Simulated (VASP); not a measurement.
# In3Cu (P1) in VASP: electric field gradients with PBE

Aim: the electric field gradients of In3Cu with PBE.

All numbers are computed with VASP 6.6.1; they aren't measurements. Logs are shortened: lines on timing, memory, paths and dates and some standing lists are left out, and cuts for length are marked.

## (1) The cell of the first run

The typed cell holds 4 atoms: a = 4.483 Å, b = 4.483 Å, c = 4.483 Å, α = 90.00°, β = 90.00°, γ = 90.00°.

## (2) Electric field gradients, PBE, collinear spin, ferrimagnetic start

The input, INCAR:

```
PREC = Accurate
ENCUT = 520
EDIFF = 1E-8
ISMEAR = 0
SIGMA = 0.1
LREAL = F
LASPH = T
NELM = 200
ALGO = Normal
ISIF = 2
LWAVE = F
LCHARG = F
ISPIN = 2
MAGMOM = 0.22 0.13 -0.35 -0.13
LORBIT = 11
LMAXMIX = 4
GGA = PE
LEFG = T
NBANDS = 37
GGA_COMPAT = F
```

The input, KPOINTS:

```
Automatic mesh
0
Gamma
  1 1 1
  0 0 0.5
```

The input, POSCAR:

```
In3Cu
1.0
    4.4827670000      0.0000000000      0.0000000000
    0.0000000000      4.4827670000      0.0000000000
    0.0000000000      0.0000000000      4.4827670000
In Cu
3 1
Direct
    0.0279561409      0.4956563416      0.4346332884
    0.5321223273     -0.0132227938      0.4491008561
    0.4968888675      0.5196298331     -0.0333969384
    0.1354394607      0.0050990668      0.0557011256
```

Potentials or basis: VASP PAW PBE potentials, release 64 (In_d, Cu).

Launch:

```sh
$ cat potpaw_PBE.64/In_d/POTCAR potpaw_PBE.64/Cu/POTCAR > POTCAR
$ mpirun -np 1 vasp_std > vasp.out
```

OUTCAR:

```text
PREC = Accurate
   ENCUT = 520
   EDIFF = 1E-8
   ISMEAR = 0
   LREAL = F
   LASPH = T
   NELM = 200
   ISIF = 2
   ISPIN = 2
   LORBIT = 11
   GGA = PE

 ion  position               nearest neighbor table
   1  0.028  0.496  0.435-   4 2.82   4 2.89   3 2.97   2 3.13   2 3.16   3 3.18   3 3.18   2 3.19
                             2 3.21   3 3.37
   2  0.532  0.987  0.449-   4 2.51   3 3.01   1 3.13   3 3.13   1 3.16   1 3.19   1 3.21   3 3.23
                             4 3.23   4 3.25   3 3.33
   3  0.497  0.520  0.967-   4 2.74   4 2.85   1 2.97   2 3.01   2 3.13   1 3.18   1 3.18   2 3.23
                             2 3.33   1 3.37
   4  0.135  0.005  0.056-   2 2.51   3 2.74   1 2.82   3 2.85   1 2.89   2 3.23   2 3.25

  LATTYP: Found a simple cubic cell.
 ALAT       =     4.4827670000

  Lattice vectors:

 A1 = (   4.4827670000,   0.0000000000,   0.0000000000)
 A2 = (   0.0000000000,   4.4827670000,   0.0000000000)
 A3 = (   0.0000000000,   0.0000000000,   4.4827670000)

Analysis of symmetry for initial positions (statically):
=====================================================================
 Subroutine PRICEL returns:
 Original cell was already a primitive cell.

 Routine SETGRP: Setting up the symmetry group for a
 simple cubic supercell.

 Subroutine GETGRP returns: Found  1 space group operations
 (whereof  1 operations were pure point group operations)
 out of a pool of 48 trial point group operations.

The static configuration has the point symmetry C_1 .

Analysis of symmetry for dynamics (positions and initial velocities):
=====================================================================
 Subroutine PRICEL returns:
 Original cell was already a primitive cell.

 Routine SETGRP: Setting up the symmetry group for a
 simple cubic supercell.

 Subroutine GETGRP returns: Found  1 space group operations
 (whereof  1 operations were pure point group operations)
 out of a pool of 48 trial point group operations.

The dynamic configuration has the point symmetry C_1 .

Analysis of structural, dynamic, and magnetic symmetry:
=====================================================================
 Subroutine PRICEL returns:
 Original cell was already a primitive cell.

 Routine SETGRP: Setting up the symmetry group for a
 simple cubic supercell.

 Subroutine GETGRP returns: Found  1 space group operations
 (whereof  1 operations were pure point group operations)
 out of a pool of 48 trial point group operations.

The overall configuration has the point symmetry C_1 .

 Subroutine INISYM returns: Found  1 space group operations
 (whereof  1 operations are pure point group operations),
 and found     1 'primitive' translations

----------------------------------------------------------------------------------------

                                     Primitive cell

  volume of cell :      90.0821

  direct lattice vectors                    reciprocal lattice vectors
     4.482767000  0.000000000  0.000000000     0.223076506  0.000000000  0.000000000
     0.000000000  4.482767000  0.000000000     0.000000000  0.223076506  0.000000000
     0.000000000  0.000000000  4.482767000     0.000000000  0.000000000  0.223076506

  length of vectors
     4.482767000  4.482767000  4.482767000     0.223076506  0.223076506  0.223076506

  position of ions in fractional coordinates (direct lattice)
     0.027956141  0.495656342  0.434633288
     0.532122327  0.986777206  0.449100856
     0.496888867  0.519629833  0.966603062
     0.135439461  0.005099067  0.055701126

  ion indices of the primitive-cell ions
   primitive index   ion index
                 1           1
                 2           2
                 3           3
                 4           4

----------------------------------------------------------------------------------------

 KPOINTS: Automatic mesh

Automatic generation of k-mesh.
 Grid dimensions read from file:
 generate k-points for:    1    1    1

 Generating k-lattice:

  Cartesian coordinates                     Fractional coordinates (reciprocal lattice)
     0.223076506  0.000000000  0.000000000     1.000000000  0.000000000  0.000000000
     0.000000000  0.223076506  0.000000000     0.000000000  1.000000000  0.000000000
     0.000000000  0.000000000  0.223076506     0.000000000  0.000000000  1.000000000

  Length of vectors
     0.223076506  0.223076506  0.223076506

  Shift w.r.t. Gamma in fractional coordinates (k-lattice)
     0.000000000  0.000000000  0.500000000

 Subroutine IBZKPT returns following result:
 ===========================================

 Found      3 irreducible k-points:

 Following reciprocal coordinates:
            Coordinates               Weight
  0.000000  0.000000  0.500000      1.000000
  0.500000  0.000000  0.000000      1.000000
  0.000000  0.500000  0.000000      1.000000
   k-points           NKPTS =      3   k-points in BZ     NKDIM =      3   number of bands    NBANDS=     37
   number of dos      NEDOS =    301   number of ions     NIONS =      4
   total plane-waves  NPLWV =  46656
   dimension x,y,z NGX =    36 NGY =   36 NGZ =   36
   dimension x,y,z NGXF=    72 NGYF=   72 NGZF=   72
   ions per type =               3   1
   NGX,Y,Z   is equivalent  to a cutoff of  13.35, 13.35, 13.35 a.u.
   NGXF,Y,Z  is equivalent  to a cutoff of  26.70, 26.70, 26.70 a.u.
 SYSTEM =  unknown system
   PREC   = accura    normal or accurate (medium, high low for compatibility)
   ISTART =      0    job   : 0-new  1-cont  2-samecut
   ICHARG =      2    charge: 1-file 2-atom 10-const
   ISPIN  =      2    spin polarized calculation?
   LNONCOLLINEAR =      F non collinear calculations
   LSORBIT =      F    spin-orbit coupling
   LASPH  =      T    aspherical Exc in radial PAW
   ENCUT  =  520.0 eV  38.22 Ry    6.18 a.u.   8.33  8.33  8.33*2*pi/ulx,y,z
   NELM   =    200;   NELMIN=  2; NELMDL= -5     # of ELM steps
   EDIFF  = 0.1E-07   stopping-criterion for ELM
   LREAL  =      F    real-space projection
   EDIFFG = 0.1E-06   stopping-criterion for IOM
   NSW    =      0    number of steps for IOM
   IBRION =     -1    ionic relax: 0-MD 1-quasi-New 2-CG
   NFREE  =      0    steps in history (QN), initial steepest desc. (CG)
   ISIF   =      2    stress and relaxation
   ISYM   =      2    0-nonsym 1-usesym 2-fastsym
   POTIM  = 0.5000    time-step for ionic-motion
   TEBEG  =    0.0;   TEEND  =   0.0 temperature during run
   PSTRESS=    0.0 pullay stress
   NELECT =      50.0000    total number of electrons
   NUPDOWN=      -1.0000    fix difference up-down
   EMIN   =  10.00;   EMAX   =-10.00  energy-range for DOS
   EFERMI =   0.00;   METHOD = LEGACY
   ISMEAR =     0;   SIGMA  =   0.10  broadening in eV -4-tet -1-fermi 0-gaus
   EFERMI_NEDOS =   21; number of points for ismear=-14 and -15
   IALGO  =     38    algorithm
   IMIX   =      4    mixing-type and parameters
     AMIX     =   0.40;   BMIX     =  1.00
     AMIX_MAG =   1.60;   BMIX_MAG =  1.00
  volume/ion in A,a.u.               =      22.52       151.98
  Fermi-wavevector in a.u.,A,eV,Ry     =   1.345402  2.542441 24.627987  1.810106
  Thomas-Fermi vector in A             =   2.473318
   LORBIT       =     11    0 simple, 1 ext, 2 COOP (PROOUT), +10 PAW based schemes
   GGA     = PE    functional components
   LHFCALC =     F    Hartree Fock is set to
   AEXX    =    0.0000 exact exchange contribution
   IVDW    =     0    specifies the selected vdW correction
   LEPSILON=     F    determine dielectric tensor
   LRPA    =     F    only Hartree local field effects (RPA)
 spin polarized calculation
 Gauss-broadening in eV      SIGMA  =   0.10
  energy-cutoff  :      520.00
  volume of cell :       90.08
 maximum number of plane-waves:      2416
 NGX is ok and might be reduce to    36
   NGX = 17   NGY = 17   NGZ = 17

 number of electron      49.9999999 magnetization      -0.2247539

 Free energy of the ion-electron system (eV)
  ---------------------------------------------------
  ext. energy  EPLUGINS =         0.00000000
  ---------------------------------------------------
  free energy    TOTEN  =        -2.19387541 eV

  energy without entropy =       -2.16931607  energy(sigma->0) =       -2.18159574

 E-fermi :   8.3175     XC(G=0): -10.4411

 val. band max:        8.3110960444   @ k =   0.0000   0.5000   0.0000
 cond. band min:       8.3514312654   @ k =   0.0000   0.5000   0.0000
 fundamental gap:      0.0403352210
 Fermi energy:         8.3174693597

 spin component 1

 k-point     1 :       0.0000    0.0000    0.5000
  band No.  band energies     occupation
      1      -6.8238      1.00000
      2      -6.7258      1.00000
      3      -6.6536      1.00000
      4      -6.6536      1.00000
      5      -6.6173      1.00000
      6      -6.5379      1.00000
[... 29 lines left out ...]
     36      17.2990      0.00000
     37      17.8520      0.00000

 k-point     2 :       0.5000    0.0000    0.0000
  band No.  band energies     occupation
      1      -6.7984      1.00000
      2      -6.7107      1.00000
      3      -6.6377      1.00000
      4      -6.6179      1.00000
      5      -6.5775      1.00000
      6      -6.5470      1.00000
[... 29 lines left out ...]
     36      17.2402      0.00000
     37      17.9129      0.00000

 k-point     3 :       0.0000    0.5000    0.0000
  band No.  band energies     occupation
      1      -6.7700      1.00000
      2      -6.6625      1.00000
      3      -6.6262      1.00000
      4      -6.6050      1.00000
      5      -6.5887      1.00000
      6      -6.5592      1.00000
[... 29 lines left out ...]
     36      16.9599      0.00000
     37      17.9807      0.00000
 Fermi energy:         8.3174693597

 spin component 2

 k-point     1 :       0.0000    0.0000    0.5000
  band No.  band energies     occupation
      1      -6.8314      1.00000
      2      -6.7298      1.00000
      3      -6.6689      1.00000
      4      -6.6594      1.00000
      5      -6.6255      1.00000
      6      -6.5409      1.00000
[... 29 lines left out ...]
     36      17.1952      0.00000
     37      17.7948      0.00000

 k-point     2 :       0.5000    0.0000    0.0000
  band No.  band energies     occupation
      1      -6.8081      1.00000
      2      -6.7160      1.00000
      3      -6.6484      1.00000
      4      -6.6249      1.00000
      5      -6.5830      1.00000
      6      -6.5500      1.00000
[... 29 lines left out ...]
     36      17.1376      0.00000
     37      17.8394      0.00000

 k-point     3 :       0.0000    0.5000    0.0000
  band No.  band energies     occupation
      1      -6.7928      1.00000
      2      -6.6775      1.00000
      3      -6.6341      1.00000
      4      -6.6144      1.00000
      5      -6.5985      1.00000
      6      -6.5684      1.00000
[... 29 lines left out ...]
     36      16.8892      0.00000
     37      17.8884      0.00000

------------------------ aborting loop because EDIFF is reached ----------------------------------------

  FORCE on cell =-STRESS in cart. coord.  units (eV):
  Direction    XX          YY          ZZ          XY          YZ          ZX
  --------------------------------------------------------------------------------------
  -------------------------------------------------------------------------------------
  Total       12.0006096     10.7335888     12.0880913     -0.0045003      0.1898583      0.2035576
  in kB      213.4397927    190.9048839    214.9957199     -0.0800415      3.3767721      3.6204238
  external PRESSURE =     206.4467988 kB  Pullay stress =       0.0000000 kB

 VOLUME and BASIS-vectors are now :
 -----------------------------------------------------------------------------
  energy-cutoff  :      520.00
  volume of cell :       90.08
      direct lattice vectors                 reciprocal lattice vectors
     4.482767000  0.000000000  0.000000000     0.223076506  0.000000000  0.000000000
     0.000000000  4.482767000  0.000000000     0.000000000  0.223076506  0.000000000
     0.000000000  0.000000000  4.482767000     0.000000000  0.000000000  0.223076506

 POSITION                                       TOTAL-FORCE (eV/Angst)
 -----------------------------------------------------------------------------------
      0.12532      2.22191      1.94836         0.276437      0.369124     -0.551458
      2.38538      4.42349      2.01321        -0.120317     -0.343019      0.058098
      2.22744      2.32938      4.33306        -0.624494      0.055847      0.067228
      0.60714      0.02286      0.24970         0.468375     -0.081952      0.426131
 -----------------------------------------------------------------------------------
    total drift:                                0.000066     -0.000474     -0.000928

  FREE ENERGIE OF THE ION-ELECTRON SYSTEM (eV)
  ---------------------------------------------------
  free  energy   TOTEN  =        -2.1938754122 eV

  energy  without entropy=       -2.1693160708  energy(sigma->0) =       -2.18159574

 Electric field gradients (V/A^2)
---------------------------------------------------------------------
 ion       V_xx      V_yy      V_zz      V_xy      V_xz      V_yz
---------------------------------------------------------------------
   1    -153.840    48.293   105.547    34.472    25.637    -3.728
   2      19.983   -67.102    47.119    13.078   -99.881   -13.795
   3     100.819    24.403  -125.223    40.766    25.170    -9.125
   4      45.388   -82.528    37.140    14.480   -42.282    -4.562
---------------------------------------------------------------------

 Electric field gradients after diagonalization (V/A^2)
 (convention: |V_zz| > |V_xx| > |V_yy|)
----------------------------------------------------------------------
 ion       V_xx      V_yy      V_zz     asymmetry (V_yy - V_xx)/ V_zz
----------------------------------------------------------------------
   1     108.059    54.005  -162.064       0.334
   2     -69.185   -66.939   136.125       0.017
   3     120.048     9.189  -129.237       0.858
   4     -84.147    -0.739    84.885       0.983
----------------------------------------------------------------------

           NMR quadrupolar parameters

 Cq : quadrupolar parameter    Cq=e*Q*V_zz/h
 eta: asymmetry parameters     (V_yy - V_xx)/ V_zz
 Q  : nuclear electric quadrupole moment in mb (millibarn)
----------------------------------------------------------------------
 ion       Cq(MHz)       eta       Q (mb)
----------------------------------------------------------------------
   1      -0.392       0.334       1.000
   2       0.329       0.017       1.000
   3      -0.312       0.858       1.000
   4       0.205       0.983       1.000
----------------------------------------------------------------------

 total charge

# of ion       s       p       d       tot
------------------------------------------
    1        1.004   0.659   9.840  11.503
    2        1.039   0.655   9.847  11.541
    3        0.998   0.696   9.837  11.531
    4        0.303   0.261   9.266   9.830
--------------------------------------------------
tot          3.344   2.271  38.790  44.405

 magnetization (x)

# of ion       s       p       d       tot
------------------------------------------
    1       -0.003  -0.043  -0.000  -0.046
    2       -0.009   0.003  -0.005  -0.011
    3       -0.003  -0.043  -0.000  -0.046
    4       -0.021   0.008  -0.014  -0.027
--------------------------------------------------
tot         -0.036  -0.075  -0.020  -0.131
```

Wall time 47 s (1 thread of Intel Xeon 6975P-C (Granite Rapids), shared host); peak memory 0.24 GiB.

What came out:

```
Free energy                                           : -2.1939 eV
Pressure                                              : 20.6 GPa
Largest force                                         : 0.719 eV/Å
Band gap on the k mesh                                : 0.04 eV, direct
Net moment                                            : -0.22 μB per cell
Site moments                                          : In -0.05, -0.01; Cu -0.03 μB
Valence electrons inside the program's atomic spheres : In 11.50, 11.54, 11.53; Cu 9.83
```

Forces on the atoms (eV/Å):
```
In   0.276  0.369 -0.551
In  -0.120 -0.343  0.058
In  -0.624  0.056  0.067
Cu   0.468 -0.082  0.426
```

Stress tensor (GPa, compression positive):
```
21.34 -0.01  0.36
-0.01 19.09  0.34
 0.36  0.34 21.50
```

Levels at points of the mesh, in eV from the valence-band top:
Spin up:
```tsv
k point	band 23	band 24	band 25	band 26	band 27	band 28
(0.00, 0.00, 0.50)	-0.96	-0.53	-0.46	0.19	0.77	0.99
(0.50, 0.00, 0.00)	-0.93	-0.44	-0.40	0.19	0.76	0.91
(0.00, 0.50, 0.00)	-0.87	-0.44	0.00	0.09	0.22	0.53
```
Spin down:
```tsv
k point	band 21	band 22	band 23	band 24	band 25	band 26	band 27	band 28	band 29	band 30
(0.00, 0.00, 0.50)	-4.18	-4.12	-1.02	-0.58	-0.53	0.17	0.73	0.97	1.66	2.04
(0.50, 0.00, 0.00)	-4.16	-4.13	-0.99	-0.49	-0.47	0.17	0.72	0.89	1.66	1.93
(0.00, 0.50, 0.00)	-4.23	-4.12	-0.92	-0.44	-0.23	0.04	0.22	0.51	1.85	2.20
```

Electric field gradients, principal values (V/Å²):
| atom | least | middle | greatest (by size) |
| --- | --- | --- | --- |
| 1 In | 54.005 | 108.059 | -162.064 |
| 2 In | -66.939 | -69.185 | 136.125 |
| 3 In | 9.189 | 120.048 | -129.237 |
| 4 Cu | -0.739 | -84.147 | 84.885 |

Caveat: the k points lie up to 1.40 Å⁻¹ apart; without QUAD_EFG the Cq values of the log hold for a quadrupole moment of 1 mb, not for the nuclei; spin-orbit coupling is left out, which moves the levels of the heavy elements.
